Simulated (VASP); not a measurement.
# Al3O2 (P-3m1) in VASP: further runs, part 2 of 2

VASP 6.6.1. Earlier steps stand in the parts before.

**3. Relaxation of cell and atoms, PBE**

This run uses another cell than the first one, of 13.46 Å³/atom.

The input, INCAR:

```
SYSTEM = Al3O2
ALGO = Normal
EDIFF = 1E-6
EDIFFG = -0.01
ENCUT = 600
GGA = PE
IBRION = 2
ISIF = 3
ISMEAR = 0
LASPH = .TRUE.
LCHARG = .FALSE.
LREAL = .FALSE.
LWAVE = .FALSE.
NELM = 80
NSW = 100
PREC = Accurate
SIGMA = 0.1
```

The input, KPOINTS:

```
k-points
0
G
  12 12 4
  0 0 0
```

The input, POSCAR:

```
Al3O2
1.0
    2.9284774506      0.0000000000      0.0000000000
   -1.4642387253      2.5361358666      0.0000000000
    0.0000000000      0.0000000000      9.0630511605
Al O
3 2
Direct
    0.3333333333      0.6666666667      0.2414693872
    0.0000000000      0.0000000000      0.5000000000
    0.6666666667      0.3333333333      0.7585306128
    0.6666666667      0.3333333333      0.1650059411
    0.3333333333      0.6666666667      0.8349940589
```

Potentials or basis: VASP PAW PBE potentials, release 64 (Al, O).

On the command line:

```sh
cat potpaw_PBE.64/Al/POTCAR potpaw_PBE.64/O/POTCAR > POTCAR
mpirun -np 1 vasp_std > vasp.out
```

OUTCAR:

```text
SYSTEM = Al3O2
   EDIFF = 1E-6
   EDIFFG = -0.01
   ENCUT = 600
   GGA = PE
   IBRION = 2
   ISIF = 3
   ISMEAR = 0
   LASPH = .TRUE.
   LREAL = .FALSE.
   NELM = 80
   NSW = 100
   PREC = Accurate

 ion  position               nearest neighbor table
   1  0.333  0.667  0.241-   4 1.83   4 1.83   4 1.83   2 2.89   2 2.89   2 2.89
   2  0.000  0.000  0.500-   1 2.89   3 2.89   1 2.89   3 2.89   3 2.89   1 2.89
   3  0.667  0.333  0.759-   5 1.83   5 1.83   5 1.83   2 2.89   2 2.89   2 2.89
   4  0.667  0.333  0.165-   1 1.83   1 1.83   1 1.83
   5  0.333  0.667  0.835-   3 1.83   3 1.83   3 1.83

  LATTYP: Found a hexagonal cell.
 ALAT       =     2.9284774506
 C/A-ratio  =     3.0947997085

  Lattice vectors:

 A1 = (   2.9284774506,   0.0000000000,   0.0000000000)
 A2 = (  -1.4642387253,   2.5361358666,   0.0000000000)
 A3 = (   0.0000000000,   0.0000000000,   9.0630511605)

[... 403 lines left out ...]
      7       1.4932      2.00000
      8       1.5081      2.00000
      9       1.5081      2.00000
     10       3.5098      2.00000
     11       6.6358      0.01435
     12      10.1421      0.00000
     13      11.5287      0.00000
     14      15.2783      0.00000
[... 377 lines left out ...]
      1     -14.5135      2.00000
      2     -14.4661      2.00000
      3      -2.8875      2.00000
      4      -0.9882      2.00000
      5       0.3782      2.00000
      6       0.4751      2.00000
      7       1.2246      2.00000
      8       1.3045      2.00000
      9       1.3271      2.00000
     10       3.6836      2.00000
     11       7.7284      0.00000
     12      10.7662      0.00000
     13      11.7562      0.00000
     14      12.3716      0.00000

 [... further k-points ...]

------------------------ aborting loop because EDIFF is reached ----------------------------------------

  FORCE on cell =-STRESS in cart. coord.  units (eV):
  Direction    XX          YY          ZZ          XY          YZ          ZX
  --------------------------------------------------------------------------------------
  -------------------------------------------------------------------------------------
  Total        0.0157734      0.0157734     -0.0285944      0.0000000     -0.0000000     -0.0000000
  in kB        0.3671575      0.3671575     -0.6655907      0.0000000     -0.0000000     -0.0000000
  external PRESSURE =       0.0229081 kB  Pullay stress =       0.0000000 kB
[... 20 lines left out ...]
  FREE ENERGIE OF THE ION-ELECTRON SYSTEM (eV)
  ---------------------------------------------------
  free  energy   TOTEN  =       -30.0478491789 eV

  energy  without entropy=      -30.0413179190  energy(sigma->0) =      -30.04458355

 reached required accuracy - stopping structural energy minimisation
```

OSZICAR:

```text
N       E                     dE             d eps       ncg     rms          rms(c)
DAV:   1     0.104186436352E+03    0.10419E+03   -0.10530E+04  1932   0.143E+03
DAV:   2    -0.244876786644E+02   -0.12867E+03   -0.12532E+03  2500   0.257E+02
DAV:   3    -0.332033775578E+02   -0.87157E+01   -0.86910E+01  2436   0.785E+01
DAV:   4    -0.332954236500E+02   -0.92046E-01   -0.92025E-01  2442   0.890E+00
[... 192 lines left out ...]
DAV:   1    -0.300480802176E+02   -0.28626E-03   -0.61225E-03  1992   0.758E-01    0.110E-01
DAV:   2    -0.300478567618E+02    0.22346E-03   -0.12057E-03  2316   0.301E-01    0.188E-02
DAV:   3    -0.300478524428E+02    0.43190E-05   -0.54355E-05  2088   0.648E-02    0.111E-02
DAV:   4    -0.300478495090E+02    0.29338E-05   -0.15002E-05  2388   0.335E-02    0.531E-03
DAV:   5    -0.300478491789E+02    0.33014E-06   -0.24180E-06  1212   0.141E-02
  25 F= -.30047849E+02 E0= -.30044584E+02  d E =-.555356E-04
```

CONTCAR:

```text
Al3O2
   1.00000000000000
     2.9338410615055501   -0.0000000000000000   -0.0000000000000000
    -1.4669205307527751    2.5407808899000615    0.0000000000000001
    -0.0000000000000002   -0.0000000000000000    9.2337945056323534
  Al              O
     3     2
Direct
     0.3333333332999970    0.6666666667000030    0.2473718209105473
     0.0000000000000000    0.0000000000000000    0.5000000000000000
     0.6666666667000030    0.3333333332999970    0.7526281790894522
     0.6666666667000030    0.3333333332999970    0.1726178071340383
     0.3333333332999970    0.6666666667000030    0.8273821928659615

  0.00000000E+00  0.00000000E+00  0.00000000E+00
  0.00000000E+00  0.00000000E+00  0.00000000E+00
  0.00000000E+00  0.00000000E+00  0.00000000E+00
  0.00000000E+00  0.00000000E+00  0.00000000E+00
  0.00000000E+00  0.00000000E+00  0.00000000E+00
```

Wall time 16 min (1 thread of Intel Xeon 8259CL, shared host); peak memory 0.24 GiB.

What came out:

```yaml
Free_energy: -30.0478 eV
Relaxed_volume: 13.77 Å³/atom
Relaxed_cell: a = 2.934 Å, b = 2.934 Å, c = 9.234 Å, α = 90.00°, β = 90.00°, γ = 120.00°
Space_group_after_relaxing_to_0.1_Å: P-3m1 (No. 164)
Energy_gained_by_relaxing: 0.5 meV/atom
Ionic_steps: 25
Pressure_after_relaxing: 0.0 GPa
Largest_force_after_relaxing: 0.009 eV/Å
Band_gap_on_the_k_mesh: zero (an odd number of electrons rules out a gap without spin polarisation)
```

Forces in eV/Å, atoms in the order of the input:
```
Al   0.000  0.000  0.009
Al   0.000  0.000  0.000
Al   0.000  0.000 -0.009
O    0.000  0.000 -0.004
O    0.000  0.000  0.004
```

The path:
```tsv
step	energy change (eV)	largest force (eV/Å)	pressure (GPa)	volume (Å³)
1	0.0000	0.0444	0.28	67.31
2	-0.0010	0.0648	-0.35	67.54
3	-0.0010	0.0607	-0.24	67.51
4	-0.0012	0.0298	0.08	67.38
5	-0.0013	0.0196	0.01	67.41
6	-0.0013	0.0125	0.01	67.40
7	-0.0014	0.0203	0.07	67.39
8	-0.0014	0.0189	0.08	67.40
9	-0.0015	0.0146	0.09	67.44
10	-0.0016	0.0125	0.08	67.51
11	-0.0018	0.0392	0.16	67.66
12	-0.0018	0.0939	0.24	67.96
13	-0.0019	0.0772	0.20	67.87
14	-0.0019	0.0586	0.17	67.76
15	-0.0019	0.0573	0.14	67.78
16	-0.0019	0.0553	0.13	67.82
17	-0.0020	0.0508	0.05	67.91
18	-0.0022	0.0416	-0.08	68.09
19	-0.0023	0.0224	-0.27	68.44
20	-0.0024	0.0205	-0.29	68.52
21	-0.0026	0.0236	-0.18	68.76
22	-0.0026	0.0366	-0.02	69.23
23	-0.0027	0.0259	-0.10	69.10
24	-0.0027	0.0237	-0.16	68.93
25	-0.0027	0.0094	0.00	68.83
```

Final structure:
```cif
data_structure
_symmetry_space_group_name_H-M 'P 1'
_symmetry_Int_Tables_number 1
_cell_length_a 2.9338
_cell_length_b 2.9338
_cell_length_c 9.2338
_cell_angle_alpha 90.000
_cell_angle_beta 90.000
_cell_angle_gamma 120.000
_cell_volume 68.83
loop_
_atom_site_label
_atom_site_type_symbol
_atom_site_fract_x
_atom_site_fract_y
_atom_site_fract_z
_atom_site_occupancy
Al1 Al 0.33333 0.66667 0.24737 1
Al2 Al 0.00000 0.00000 0.50000 1
Al3 Al 0.66667 0.33333 0.75263 1
O1 O 0.66667 0.33333 0.17262 1
O2 O 0.33333 0.66667 0.82738 1
```

Caveat: an odd number of electrons without spin polarisation forces a metal; a magnetic or distorted state may lie lower.
